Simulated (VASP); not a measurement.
# Cr in VASP: notebook, part 2 of 2

VASP 6.6.1.

### Step 3. Relaxation of cell and atoms, PBEsol, collinear spin, antiferromagnetic start

This run uses another cell than the first one, of 13.08 Å³/atom, 1.174 times its volume.

Contents of INCAR:

```
SYSTEM = Cr
  PREC = Accurate
  ENCUT = 600
  EDIFF = 1E-7
  ISMEAR = 0
  SIGMA = 0.1
  LREAL = .False.
  LASPH = .True.
  NELM = 150
  ALGO = Normal
  ISIF = 3
  LWAVE = .False.
  LCHARG = .False.
  ISPIN = 2
  MAGMOM = -1.69 1.69
  LORBIT = 11
  LMAXMIX = 4
  GGA = PS
  IBRION = 2
  NSW = 100
  EDIFFG = -0.05
```

Contents of KPOINTS:

```
Automatic mesh
0
Gamma
  6 6 6
  0 0 0
```

Contents of POSCAR:

```
Cr
1.0
    2.9688993551      0.0000000000      0.0000000000
    0.0000000000      2.9688993551      0.0000000000
    0.0000000000      0.0000000000      2.9688993551
Cr
2
Direct
    0.0000000000      0.0000000000      0.0000000000
    0.5000000000      0.5000000000      0.5000000000
```

Potentials or basis: VASP PAW PBE potentials, release 64 (Cr_pv).

Run with:

```
$ cat potpaw_PBE.64/Cr_pv/POTCAR > POTCAR
$ mpirun -np 1 vasp_std > vasp.out
```

OUTCAR:

```text
SYSTEM = Cr
   PREC = Accurate
   ENCUT = 600
   EDIFF = 1E-7
   ISMEAR = 0
   LREAL = .False.
   LASPH = .True.
   NELM = 150
   ISIF = 3
   ISPIN = 2
   LORBIT = 11
   GGA = PS
   IBRION = 2
   NSW = 100
   EDIFFG = -0.05

 ion  position               nearest neighbor table
   1  0.000  0.000  0.000-   2 2.57   2 2.57   2 2.57   2 2.57   2 2.57   2 2.57   2 2.57   2 2.57

   2  0.500  0.500  0.500-   1 2.57   1 2.57   1 2.57   1 2.57   1 2.57   1 2.57   1 2.57   1 2.57

  LATTYP: Found a simple cubic cell.
 ALAT       =     2.9688993551

  Lattice vectors:

 A1 = (   2.9688993551,   0.0000000000,   0.0000000000)
 A2 = (   0.0000000000,   2.9688993551,   0.0000000000)
 A3 = (   0.0000000000,   0.0000000000,   2.9688993551)

Analysis of symmetry for initial positions (statically):
=====================================================================
 Subroutine PRICEL returns following result:

  LATTYP: Found a body centered cubic cell.
 ALAT       =     2.9688993551
[... 12 lines left out ...]
 Subroutine GETGRP returns: Found 48 space group operations
 (whereof 48 operations were pure point group operations)
 out of a pool of 48 trial point group operations.

The static configuration has the point symmetry O_h .

Analysis of symmetry for dynamics (positions and initial velocities):
=====================================================================
 Subroutine PRICEL returns following result:

  LATTYP: Found a body centered cubic cell.
 ALAT       =     2.9688993551
[... 12 lines left out ...]
 Subroutine GETGRP returns: Found 48 space group operations
 (whereof 48 operations were pure point group operations)
 out of a pool of 48 trial point group operations.

The dynamic configuration has the point symmetry O_h .

Analysis of structural, dynamic, and magnetic symmetry:
=====================================================================
 Subroutine PRICEL returns following result:

  LATTYP: Found a body centered cubic cell.
 ALAT       =     2.9688993551
[... 12 lines left out ...]
 Subroutine GETGRP returns: Found 48 space group operations
 (whereof 48 operations were pure point group operations)
 out of a pool of 48 trial point group operations.

The overall configuration has the point symmetry O_h .

 Subroutine INISYM returns: Found 48 space group operations
 (whereof 48 operations are pure point group operations),
 and found     2 'primitive' translations

----------------------------------------------------------------------------------------

                                     Primitive cell

  volume of cell :      13.0845

  direct lattice vectors                    reciprocal lattice vectors
     1.484449678  1.484449678 -1.484449678     0.336825160  0.336825160  0.000000000
    -1.484449678  1.484449678  1.484449678    -0.000000000  0.336825160  0.336825160
     1.484449678 -1.484449678  1.484449678     0.336825160  0.000000000  0.336825160

  length of vectors
     2.571142263  2.571142263  2.571142263     0.476342709  0.476342709  0.476342709

  position of ions in fractional coordinates (direct lattice)
     0.000000000  0.000000000  0.000000000

  ion indices of the primitive-cell ions
   primitive index   ion index
                 1           1

----------------------------------------------------------------------------------------

 KPOINTS: Automatic mesh

Automatic generation of k-mesh.
 Grid dimensions read from file:
 generate k-points for:    6    6    6

 Generating k-lattice:

  Cartesian coordinates                     Fractional coordinates (reciprocal lattice)
     0.056137527  0.000000000  0.000000000     0.166666667  0.000000000  0.000000000
     0.000000000  0.056137527  0.000000000     0.000000000  0.166666667  0.000000000
     0.000000000  0.000000000  0.056137527     0.000000000  0.000000000  0.166666667

  Length of vectors
     0.056137527  0.056137527  0.056137527

  Shift w.r.t. Gamma in fractional coordinates (k-lattice)
     0.000000000  0.000000000  0.000000000

 Subroutine IBZKPT returns following result:
 ===========================================

 Found     20 irreducible k-points:

 Following reciprocal coordinates:
            Coordinates               Weight
  0.000000  0.000000  0.000000      1.000000
  0.166667  0.000000  0.000000      6.000000
  0.333333  0.000000  0.000000      6.000000
  0.500000  0.000000  0.000000      3.000000
  0.166667  0.166667  0.000000     12.000000
  0.333333  0.166667  0.000000     24.000000
[... 12 lines left out ...]
  0.500000  0.500000  0.333333      6.000000
  0.500000  0.500000  0.500000      1.000000
   k-points           NKPTS =     20   k-points in BZ     NKDIM =     20   number of bands    NBANDS=     16
   number of dos      NEDOS =    301   number of ions     NIONS =      2
   total plane-waves  NPLWV =  13824
   dimension x,y,z NGX =    24 NGY =   24 NGZ =   24
   dimension x,y,z NGXF=    48 NGYF=   48 NGZF=   48
   ions per type =               2
   NGX,Y,Z   is equivalent  to a cutoff of  13.44, 13.44, 13.44 a.u.
   NGXF,Y,Z  is equivalent  to a cutoff of  26.88, 26.88, 26.88 a.u.
 SYSTEM =  Cr
   PREC   = accura    normal or accurate (medium, high low for compatibility)
   ISTART =      0    job   : 0-new  1-cont  2-samecut
   ICHARG =      2    charge: 1-file 2-atom 10-const
   ISPIN  =      2    spin polarized calculation?
   LNONCOLLINEAR =      F non collinear calculations
   LSORBIT =      F    spin-orbit coupling
   LASPH  =      T    aspherical Exc in radial PAW
   ENCUT  =  600.0 eV  44.10 Ry    6.64 a.u.   5.93  5.93  5.93*2*pi/ulx,y,z
   NELM   =    150;   NELMIN=  2; NELMDL= -5     # of ELM steps
   EDIFF  = 0.1E-06   stopping-criterion for ELM
   LREAL  =      F    real-space projection
   EDIFFG = -.5E-01   stopping-criterion for IOM
   NSW    =    100    number of steps for IOM
   IBRION =      2    ionic relax: 0-MD 1-quasi-New 2-CG
   NFREE  =      1    steps in history (QN), initial steepest desc. (CG)
   ISIF   =      3    stress and relaxation
   ISYM   =      2    0-nonsym 1-usesym 2-fastsym
   POTIM  = 0.5000    time-step for ionic-motion
   TEBEG  =    0.0;   TEEND  =   0.0 temperature during run
   PSTRESS=    0.0 pullay stress
   NELECT =      24.0000    total number of electrons
   NUPDOWN=      -1.0000    fix difference up-down
   EMIN   =  10.00;   EMAX   =-10.00  energy-range for DOS
   EFERMI =   0.00;   METHOD = LEGACY
   ISMEAR =     0;   SIGMA  =   0.10  broadening in eV -4-tet -1-fermi 0-gaus
   EFERMI_NEDOS =   21; number of points for ismear=-14 and -15
   IALGO  =     38    algorithm
   IMIX   =      4    mixing-type and parameters
     AMIX     =   0.40;   BMIX     =  1.00
     AMIX_MAG =   1.60;   BMIX_MAG =  1.00
  volume/ion in A,a.u.               =      13.08        88.30
  Fermi-wavevector in a.u.,A,eV,Ry     =   1.590559  3.005721 34.421077  2.529878
  Thomas-Fermi vector in A             =   2.689235
   LORBIT       =     11    0 simple, 1 ext, 2 COOP (PROOUT), +10 PAW based schemes
   GGA     = PS    functional components
   LHFCALC =     F    Hartree Fock is set to
   AEXX    =    0.0000 exact exchange contribution
   IVDW    =     0    specifies the selected vdW correction
   LEPSILON=     F    determine dielectric tensor
   LRPA    =     F    only Hartree local field effects (RPA)
 conjugate gradient relaxation of ions
 spin polarized calculation
 Gauss-broadening in eV      SIGMA  =   0.10
  energy-cutoff  :      600.00
  volume of cell :       26.17
 maximum number of plane-waves:       912
 NGX is ok and might be reduce to    24
   NGX = 11   NGY = 11   NGZ = 11

--------------------------------------- Ionic step        1  -------------------------------------------

 number of electron      24.0000016 magnetization      -0.0000000

 number of electron      24.0000016 magnetization       0.0000000

 Free energy of the ion-electron system (eV)
  ---------------------------------------------------
  ext. energy  EPLUGINS =         0.00000000
  ---------------------------------------------------
  free energy    TOTEN  =       -20.16530093 eV

  energy without entropy =      -20.16227202  energy(sigma->0) =      -20.16378647

 E-fermi :   9.1806     XC(G=0): -13.0811

 val. band max:        9.1447306593   @ k =   0.3333   0.0000   0.0000
 cond. band min:       9.3495393180   @ k =   0.5000   0.1667   0.0000
 fundamental gap:      0.2048086588
 Fermi energy:         9.1805647683

 spin component 1

 k-point     1 :       0.0000    0.0000    0.0000
  band No.  band energies     occupation
      1     -34.4229      1.00000
      2     -34.4229      1.00000
      3     -34.4229      1.00000
      4     -32.7231      1.00000
      5     -32.7231      1.00000
      6     -32.7231      1.00000
[... 865 lines left out ...]
 number of electron      24.0000017 magnetization       0.0000000

 number of electron      24.0000017 magnetization      -0.0000000

 Free energy of the ion-electron system (eV)
  ---------------------------------------------------
  ext. energy  EPLUGINS =         0.00000000
  ---------------------------------------------------
  free energy    TOTEN  =       -20.51865831 eV

  energy without entropy =      -20.51318288  energy(sigma->0) =      -20.51592060

 E-fermi :  11.2845     XC(G=0): -14.0567

 val. band max:       11.2334447113   @ k =   0.1667   0.1667   0.0000
 cond. band min:      11.5411485190   @ k =   0.5000   0.1667   0.0000
 fundamental gap:      0.3077038077
 Fermi energy:        11.2845179799

 spin component 1

 k-point     1 :       0.0000    0.0000    0.0000
  band No.  band energies     occupation
      1     -31.8888      1.00000
      2     -31.8888      1.00000
      3     -31.8888      1.00000
      4     -31.1773      1.00000
      5     -31.1773      1.00000
      6     -31.1773      1.00000
[... 781 lines left out ...]
  FREE ENERGIE OF THE ION-ELECTRON SYSTEM (eV)
  ---------------------------------------------------
  free  energy   TOTEN  =       -20.5186583092 eV

  energy  without entropy=      -20.5131828842  energy(sigma->0) =      -20.51592060

 reached required accuracy - stopping structural energy minimisation

 total charge

# of ion       s       p       d       tot
------------------------------------------
    1        0.444   6.437   4.257  11.138
    2        0.444   6.437   4.257  11.138
--------------------------------------------------
tot          0.889  12.873   8.514  22.275

 magnetization (x)

# of ion       s       p       d       tot
------------------------------------------
    1       -0.000  -0.000  -0.001  -0.001
    2        0.000   0.000   0.001   0.001
--------------------------------------------------
tot          0.000   0.000   0.000   0.000
```

CONTCAR:

```text
Cr
   1.00000000000000
     2.8127161797527083   -0.0000000000000000   -0.0000000000000000
     0.0000000000000000    2.8127161797527083    0.0000000000000000
     0.0000000000000000    0.0000000000000000    2.8127161797527083
  Cr
     2
Direct
     0.0000000000000000    0.0000000000000000    0.0000000000000000
     0.5000000000000000    0.5000000000000000    0.5000000000000000

  0.00000000E+00  0.00000000E+00  0.00000000E+00
  0.00000000E+00  0.00000000E+00  0.00000000E+00
```

It took 29 s on 1 thread of Intel Xeon 6975P-C (Granite Rapids), shared host; peak memory 0.15 GiB.

What came out:

```
Free energy                                           : -20.5187 eV
Relaxed volume                                        : 11.13 Å³/atom
Relaxed cell                                          : a = 2.813 Å, b = 2.813 Å, c = 2.813 Å, α = 90.00°, β = 90.00°, γ = 90.00°
Space group after relaxing (to 0.05 Å)                : Im-3m (No. 229)
Energy gained by relaxing                             : 176.7 meV/atom
Ionic steps                                           : 4
Pressure after relaxing                               : -0.2 GPa
Band gap on the k mesh                                : zero (filled and empty bands overlap)
Net moment                                            : 0.00 μB per cell
Valence electrons inside the program's atomic spheres : Cr 11.14
```

Step by step:
| step | energy change (eV) | largest force (eV/Å) | pressure (GPa) | volume (Å³) |
| --- | --- | --- | --- | --- |
| 1 | 0.0000 | 0.0000 | -22.54 | 26.17 |
| 2 | -0.0630 | 0.0000 | 42.38 | 19.80 |
| 3 | -0.3530 | 0.0000 | -1.23 | 22.34 |
| 4 | -0.3534 | 0.0000 | -0.21 | 22.25 |

Final structure:
```
Cr
1.0
     2.81272    0.00000    0.00000
     0.00000    2.81272    0.00000
     0.00000    0.00000    2.81272
Cr
2
Cartesian
  0.0000 0.0000 0.0000
  1.4064 1.4064 1.4064
```

Caveat: the starting moments collapsed, and a magnetic state may lie lower; the PAW data sets were made with another functional, which shifts forces and pressure a little.

### Step 4. Single point, PBEsol (biaxial strain in the a-b plane: -4.0 %)

Contents of INCAR:

```
SYSTEM = Cr
ALGO = Normal ; EDIFF = 1E-6
ENCUT = 520 ; GGA = PS
ISIF = 2 ; ISMEAR = 0
LASPH = .True. ; LCHARG = .True.
LELF = .True. ; LREAL = .False.
LVHAR = .True. ; LWAVE = .False.
NBANDS = 19 ; NELM = 100
PREC = Accurate ; SIGMA = 0.1
```

Contents of KPOINTS:

```
k-points
0
Gamma
  14 14 14
  0 0 0
```

Contents of POSCAR:

```
Cr
1.0
    2.7017171775      0.0000000000      0.0000000000
    0.0000000000      2.7017171775      0.0000000000
    0.0000000000      0.0000000000      2.8818316560
Cr
2
Direct
    0.0000000000      0.0000000000      0.0000000000
    0.5000000000      0.5000000000      0.5000000000
```

Potentials or basis: VASP PAW PBE potentials, release 64 (Cr_pv).

Run with:

```
$ cat potpaw_PBE.64/Cr_pv/POTCAR > POTCAR
$ mpirun -np 1 vasp_std > vasp.out
```

OUTCAR:

```text
SYSTEM = Cr
   EDIFF = 1E-6
   ENCUT = 520
   GGA = PS
   ISIF = 2
   ISMEAR = 0
   LASPH = .True.
   LREAL = .False.
   NELM = 100
   PREC = Accurate

 ion  position               nearest neighbor table
   1  0.000  0.000  0.000-   2 2.39   2 2.39   2 2.39   2 2.39   2 2.39   2 2.39   2 2.39   2 2.39

   2  0.500  0.500  0.500-   1 2.39   1 2.39   1 2.39   1 2.39   1 2.39   1 2.39   1 2.39   1 2.39

  LATTYP: Found a simple tetragonal cell.
 ALAT       =     2.7017171775
 C/A-ratio  =     1.0666666667

  Lattice vectors:

 A1 = (   2.7017171775,   0.0000000000,   0.0000000000)
[... 717 lines left out ...]
      6     -30.2821      2.00000
[... 11 lines left out ...]
     18      18.2954      0.00000
     19      19.3812      0.00000

 [... further k-points ...]
[... 5 lines left out ...]
  --------------------------------------------------------------------------------------
  -------------------------------------------------------------------------------------
  Total        3.5987868      3.5987868      0.1387541      0.0000000      0.0000000      0.0000000
  in kB      274.1058629    274.1058629     10.5683684      0.0000000      0.0000000      0.0000000
  external PRESSURE =     186.2600314 kB  Pullay stress =       0.0000000 kB

 VOLUME and BASIS-vectors are now :
 -----------------------------------------------------------------------------
  energy-cutoff  :      520.00
  volume of cell :       21.04
      direct lattice vectors                 reciprocal lattice vectors
     2.701717177  0.000000000  0.000000000     0.370134968  0.000000000  0.000000000
     0.000000000  2.701717177  0.000000000     0.000000000  0.370134968  0.000000000
     0.000000000  0.000000000  2.881831656     0.000000000  0.000000000  0.347001532

 POSITION                                       TOTAL-FORCE (eV/Angst)
 -----------------------------------------------------------------------------------
      0.00000      0.00000      0.00000         0.000000      0.000000      0.000000
      1.35086      1.35086      1.44092        -0.000000     -0.000000     -0.000000
 -----------------------------------------------------------------------------------
    total drift:                               -0.000000      0.000000      0.000000

  FREE ENERGIE OF THE ION-ELECTRON SYSTEM (eV)
  ---------------------------------------------------
  free  energy   TOTEN  =       -20.3491313371 eV

  energy  without entropy=      -20.3434683311  energy(sigma->0) =      -20.34629983
```

OSZICAR:

```text
N       E                     dE             d eps       ncg     rms          rms(c)
DAV:   1     0.236590542179E+03    0.23659E+03   -0.13763E+04 10960   0.158E+03
DAV:   2    -0.155581722423E+02   -0.25215E+03   -0.24631E+03 11081   0.443E+02
DAV:   3    -0.236644318525E+02   -0.81063E+01   -0.79999E+01 11643   0.943E+01
DAV:   4    -0.237809701253E+02   -0.11654E+00   -0.11628E+00 14676   0.103E+01
DAV:   5    -0.237828915892E+02   -0.19215E-02   -0.19187E-02 11789   0.127E+00    0.219E+01
DAV:   6    -0.204168504822E+02    0.33660E+01   -0.14022E+01 11280   0.440E+01    0.237E+00
DAV:   7    -0.203753446034E+02    0.41506E-01   -0.17295E-01 11866   0.391E+00    0.140E+00
DAV:   8    -0.203492065027E+02    0.26138E-01   -0.13478E-02 14733   0.150E+00    0.166E-01
DAV:   9    -0.203491367359E+02    0.69767E-04   -0.87769E-04 12552   0.253E-01    0.600E-02
DAV:  10    -0.203491335448E+02    0.31910E-05   -0.33597E-05 13678   0.474E-02    0.122E-02
DAV:  11    -0.203491314192E+02    0.21257E-05   -0.84375E-06 11690   0.334E-02    0.284E-03
DAV:  12    -0.203491313371E+02    0.82079E-07   -0.25594E-07  6591   0.648E-03
   1 F= -.20349131E+02 E0= -.20346300E+02  d E =-.566301E-02
```

stdout:

```text
POSCAR found type information on POSCAR Cr
 POSCAR found :  1 types and       2 ions
 scaLAPACK will be used
 -----------------------------------------------------------------------------
|                                                                             |
|                                                                             |
|     You enforced a specific xc type in the INCAR file but a different       |
|     I HOPE YOU KNOW WHAT YOU ARE DOING!                                     |
|                                                                             |
 -----------------------------------------------------------------------------

 LDA part: xc-table for (Slater+PW92), standard interpolation
 POSCAR, INCAR and KPOINTS ok, starting setup
 FFT: planning ... GRIDC
 FFT: planning ... GRID_SOFT
 FFT: planning ... GRID
 WAVECAR not read
 entering main loop
```

Run time: 31 s. Hardware: 1 thread of Intel Xeon 6975P-C (Granite Rapids), shared host; peak memory 0.2 GiB.

Results:

| Item | Value |
| --- | --- |
| Free energy | -20.3491 eV |
| Pressure | 18.6 GPa |
| Band gap on the k mesh | zero (band 12 reaches 13.92 eV, above the bottom of band 13 at 11.60 eV) |

Levels at points of the mesh, in eV from the Fermi level:
| k point | band 10 | band 11 | band 12 | band 13 | band 14 | band 15 |
| --- | --- | --- | --- | --- | --- | --- |
| (0.00, 0.00, 0.00) | -1.24 | -1.24 | -0.67 | 0.87 | 1.48 | 2.69 |
| (0.50, 0.00, 0.00) | -2.13 | -0.84 | -0.84 | -0.38 | -0.38 | 0.68 |
| (0.50, 0.50, 0.00) | -3.29 | 1.66 | 1.66 | 1.79 | 1.79 | 1.85 |
| (0.00, 0.00, 0.50) | -2.33 | -0.27 | -0.27 | -0.27 | -0.27 | 0.90 |
| (0.50, 0.00, 0.50) | -2.59 | 0.85 | 0.85 | 1.15 | 1.15 | 1.70 |
| (0.50, 0.50, 0.50) | -2.50 | -2.50 | -2.50 | 1.51 | 1.51 | 1.89 |

Caveat: the cell differs from its parent crystal (biaxial strain in the a-b plane: -4.0 %); the PAW data sets were made with another functional, which shifts forces and pressure a little; the run has no spin polarisation.
